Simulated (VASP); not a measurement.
# SiO2 (P4_2/mnm) in VASP: notebook

SiO2 is run at these levels: PBE; tasks: single point.

All numbers are computed with VASP 6.6.1; they aren't measurements. Logs are shortened: lines on timing, memory, paths and dates and some standing lists are left out, and cuts for length are marked.

## (1) The cell of the first run

The structure is tetragonal, space group P4_2/mnm (No. 136). Conventional cell: a = 4.177 Å, b = 4.177 Å, c = 2.665 Å, α = 90.00°, β = 90.00°, γ = 90.00°. Si (site symmetry mmm) has 6 O at 1.76 to 1.81 Å within 2.3 Å. O (site symmetry m2m) has 3 Si at 1.76 to 1.81 Å and 1 O at 2.29 Å within 2.3 Å.

## (2) Single point, PBE

The input, INCAR:

```
SYSTEM = SiO2
  PREC = Accurate
  ENCUT = 600
  EDIFF = 1E-6
  ISMEAR = 0
  SIGMA = 0.01
  LREAL = .FALSE.
  LASPH = .TRUE.
  NELM = 120
  ALGO = Normal
  ISIF = 2
  LWAVE = .FALSE.
  LCHARG = .FALSE.
  GGA = PE
  NBANDS = 25
  GGA_COMPAT = .FALSE.
```

The input, KPOINTS:

```
regular mesh
0
G
  5 5 7
  0 0 0
```

The input, POSCAR:

```
SiO2
1.0
    4.1773000000      0.0000000000      0.0000000000
    0.0000000000      4.1773000000      0.0000000000
    0.0000000000      0.0000000000      2.6652000000
Si O
2 4
Direct
    0.0000000000      0.0000000000      0.0000000000
    0.5000000000      0.5000000000      0.5000000000
    0.3059000000      0.3059000000      0.0000000000
    0.1941000000      0.8059000000      0.5000000000
    0.6941000000      0.6941000000      0.0000000000
    0.8059000000      0.1941000000      0.5000000000
```

Potentials or basis: VASP PAW PBE potentials, release 64 (Si, O).

The run is started by

```console
cat potpaw_PBE.64/Si/POTCAR potpaw_PBE.64/O/POTCAR > POTCAR
mpirun -np 1 vasp_std > vasp.out
```

OUTCAR:

```text
SYSTEM = SiO2
   PREC = Accurate
   ENCUT = 600
   EDIFF = 1E-6
   ISMEAR = 0
   LREAL = .FALSE.
   LASPH = .TRUE.
   NELM = 120
   ISIF = 2
   GGA = PE

 ion  position               nearest neighbor table
   1  0.000  0.000  0.000-   4 1.76   6 1.76   4 1.76   6 1.76   5 1.81   3 1.81
   2  0.500  0.500  0.500-   3 1.76   5 1.76   3 1.76   5 1.76   4 1.81   6 1.81
   3  0.306  0.306  0.000-   2 1.76   2 1.76   1 1.81
   4  0.194  0.806  0.500-   1 1.76   1 1.76   2 1.81
   5  0.694  0.694  0.000-   2 1.76   2 1.76   1 1.81
   6  0.806  0.194  0.500-   1 1.76   1 1.76   2 1.81

  LATTYP: Found a simple tetragonal cell.
 ALAT       =     4.1773000000
 C/A-ratio  =     0.6380197735

  Lattice vectors:

 A1 = (   4.1773000000,   0.0000000000,   0.0000000000)
 A2 = (   0.0000000000,   4.1773000000,   0.0000000000)
 A3 = (   0.0000000000,   0.0000000000,   2.6652000000)

Analysis of symmetry for initial positions (statically):
=====================================================================
 Subroutine PRICEL returns:
 Original cell was already a primitive cell.

 Routine SETGRP: Setting up the symmetry group for a
 simple tetragonal supercell.

 Subroutine GETGRP returns: Found 16 space group operations
 (whereof  8 operations were pure point group operations)
 out of a pool of 16 trial point group operations.

The static configuration has the point symmetry D_2h.
 The point group associated with its full space group is D_4h.

Analysis of symmetry for dynamics (positions and initial velocities):
=====================================================================
 Subroutine PRICEL returns:
 Original cell was already a primitive cell.

 Routine SETGRP: Setting up the symmetry group for a
 simple tetragonal supercell.

 Subroutine GETGRP returns: Found 16 space group operations
 (whereof  8 operations were pure point group operations)
 out of a pool of 16 trial point group operations.

The dynamic configuration has the point symmetry D_2h.
 The point group associated with its full space group is D_4h.

 Subroutine INISYM returns: Found 16 space group operations
 (whereof  8 operations are pure point group operations),
 and found     1 'primitive' translations

----------------------------------------------------------------------------------------

                                     Primitive cell

[... 98 lines left out ...]
   LREAL  =      F    real-space projection
   EDIFFG = 0.1E-04   stopping-criterion for IOM
   NSW    =      0    number of steps for IOM
   IBRION =     -1    ionic relax: 0-MD 1-quasi-New 2-CG
   NFREE  =      0    steps in history (QN), initial steepest desc. (CG)
   ISIF   =      2    stress and relaxation
   ISYM   =      2    0-nonsym 1-usesym 2-fastsym
   POTIM  = 0.5000    time-step for ionic-motion
   TEBEG  =    0.0;   TEEND  =   0.0 temperature during run
   PSTRESS=    0.0 pullay stress
   NELECT =      32.0000    total number of electrons
   NUPDOWN=      -1.0000    fix difference up-down
   EMIN   =  10.00;   EMAX   =-10.00  energy-range for DOS
   EFERMI =   0.00;   METHOD = LEGACY
   ISMEAR =     0;   SIGMA  =   0.01  broadening in eV -4-tet -1-fermi 0-gaus
   EFERMI_NEDOS =   21; number of points for ismear=-14 and -15
   IALGO  =     38    algorithm
   IMIX   =      4    mixing-type and parameters
     AMIX     =   0.40;   BMIX     =  1.00
     AMIX_MAG =   1.60;   BMIX_MAG =  1.00
  volume/ion in A,a.u.               =       7.75        52.31
  Fermi-wavevector in a.u.,A,eV,Ry     =   1.445277  2.731178 28.420200  2.088826
  Thomas-Fermi vector in A             =   2.563477
   LORBIT       =      0    0 simple, 1 ext, 2 COOP (PROOUT), +10 PAW based schemes
   GGA     = PE    functional components
   LHFCALC =     F    Hartree Fock is set to
   AEXX    =    0.0000 exact exchange contribution
   IVDW    =     0    specifies the selected vdW correction
   LEPSILON=     F    determine dielectric tensor
   LRPA    =     F    only Hartree local field effects (RPA)
 non-spin polarized calculation
 Gauss-broadening in eV      SIGMA  =   0.01
  energy-cutoff  :      600.00
  volume of cell :       46.51
 maximum number of plane-waves:      1566
 NGX is ok and might be reduce to    36

 number of electron      32.0000002 magnetization

 Free energy of the ion-electron system (eV)
  ---------------------------------------------------
  ext. energy  EPLUGINS =         0.00000000
  ---------------------------------------------------
  free energy    TOTEN  =       -46.26924421 eV

  energy without entropy =      -46.26924421  energy(sigma->0) =      -46.26924421

 E-fermi :   8.3149     XC(G=0): -12.2777

 val. band max:        8.2589509649   @ k =   0.0000   0.0000   0.0000
 cond. band min:      13.8846764310   @ k =   0.0000   0.0000   0.0000
 fundamental gap:      5.6257254661
 Fermi energy:         8.3148611415

 k-point     1 :       0.0000    0.0000    0.0000
  band No.  band energies     occupation
      1     -14.3370      2.00000
      2     -10.7001      2.00000
      3     -10.7001      2.00000
      4     -10.4597      2.00000
      5      -2.6436      2.00000
      6       1.8058      2.00000
[... 661 lines left out ...]
     24      22.5589      0.00000
     25      23.6464      0.00000

------------------------ aborting loop because EDIFF is reached ----------------------------------------

  FORCE on cell =-STRESS in cart. coord.  units (eV):
  Direction    XX          YY          ZZ          XY          YZ          ZX
  --------------------------------------------------------------------------------------
  -------------------------------------------------------------------------------------
  Total        2.9845338      2.9845338      3.5971271     -0.0000000      0.0000000      0.0000000
  in kB      102.8172430    102.8172430    123.9210904     -0.0000000      0.0000000      0.0000000
  external PRESSURE =     109.8518588 kB  Pullay stress =       0.0000000 kB

 VOLUME and BASIS-vectors are now :
 -----------------------------------------------------------------------------
  energy-cutoff  :      600.00
  volume of cell :       46.51
      direct lattice vectors                 reciprocal lattice vectors
     4.177300000  0.000000000  0.000000000     0.239389079  0.000000000  0.000000000
     0.000000000  4.177300000  0.000000000     0.000000000  0.239389079  0.000000000
     0.000000000  0.000000000  2.665200000     0.000000000  0.000000000  0.375206363

 POSITION                                       TOTAL-FORCE (eV/Angst)
 -----------------------------------------------------------------------------------
      0.00000      0.00000      0.00000        -0.000000     -0.000000      0.000000
      2.08865      2.08865      1.33260        -0.000000     -0.000000      0.000000
      1.27784      1.27784      0.00000        -0.069955     -0.069955      0.000000
      0.81081      3.36649      1.33260         0.069955     -0.069955      0.000000
      2.89946      2.89946      0.00000         0.069955      0.069955      0.000000
      3.36649      0.81081      1.33260        -0.069955      0.069955      0.000000
 -----------------------------------------------------------------------------------
    total drift:                                0.000000      0.000000     -0.000000

  FREE ENERGIE OF THE ION-ELECTRON SYSTEM (eV)
  ---------------------------------------------------
  free  energy   TOTEN  =       -46.2692442081 eV

  energy  without entropy=      -46.2692442081  energy(sigma->0) =      -46.26924421
```

stdout:

```text
POSCAR found type information on POSCAR SiO
 POSCAR found :  2 types and       6 ions
 scaLAPACK will be used
 LDA part: xc-table for (Slater+PW92), standard interpolation
 POSCAR, INCAR and KPOINTS ok, starting setup
 FFT: planning ... GRIDC
 FFT: planning ... GRID_SOFT
 FFT: planning ... GRID
 WAVECAR not read
 entering main loop
```

It took 31 s on 1 thread of Intel Xeon 8481C, shared host; peak memory 0.18 GiB.

Results:

```
Free energy            : -46.2692 eV
Pressure               : 11.0 GPa
Largest force          : 0.099 eV/Å
Band gap on the k mesh : 5.63 eV
```

Forces on the atoms (eV/Å):
```
Si   0.000  0.000  0.000
Si   0.000  0.000  0.000
O   -0.070 -0.070  0.000
O    0.070 -0.070  0.000
O    0.070  0.070  0.000
O   -0.070  0.070  0.000
```

Caveat: the cell stands under pressure.

## (3) Single point, PBE

The input, INCAR:

```
PREC = Accurate
ENCUT = 600
EDIFF = 1E-6
ISMEAR = 0
SIGMA = 0.01
LREAL = False
LASPH = True
NELM = 120
ALGO = Normal
ISIF = 2
LWAVE = False
LCHARG = True
GGA = PE
LELF = True
LVHAR = True
NBANDS = 25
GGA_COMPAT = False
```

The input, KPOINTS:

```
regular mesh
0
Gamma
  5 5 7
```

POSCAR is that of step 2.

Potentials or basis: VASP PAW PBE potentials, release 64 (Si, O).

The run is started by

```console
cat potpaw_PBE.64/Si/POTCAR potpaw_PBE.64/O/POTCAR > POTCAR
mpirun -np 1 vasp_std > vasp.out
```

Run time: 22 s. Hardware: 1 thread of Intel Xeon 8481C, shared host; peak memory 0.18 GiB.

The run converged. Its results:

```
Free energy            : -46.2692 eV
Pressure               : 11.0 GPa
Largest force          : 0.099 eV/Å
Band gap on the k mesh : 5.63 eV
```

Forces in eV/Å, atoms in the order of the input:
```
Si   0.000  0.000  0.000
Si   0.000  0.000  0.000
O   -0.070 -0.070  0.000
O    0.070 -0.070  0.000
O    0.070  0.070  0.000
O   -0.070  0.070  0.000
```

Stress tensor (GPa, compression positive):
```
10.28  0.00  0.00
 0.00 10.28  0.00
 0.00  0.00 12.39
```

Levels at points of the mesh, in eV from the valence-band top:
| k point | band 12 | band 13 | band 14 | band 15 | band 16 | band 17 | band 18 | band 19 | band 20 | band 21 |
| --- | --- | --- | --- | --- | --- | --- | --- | --- | --- | --- |
| (0.00, 0.00, 0.00) | -3.14 | -2.51 | -0.88 | -0.88 | 0.00 | 5.63 | 6.72 | 8.52 | 8.52 | 11.14 |

Caveat: the cell stands under pressure.
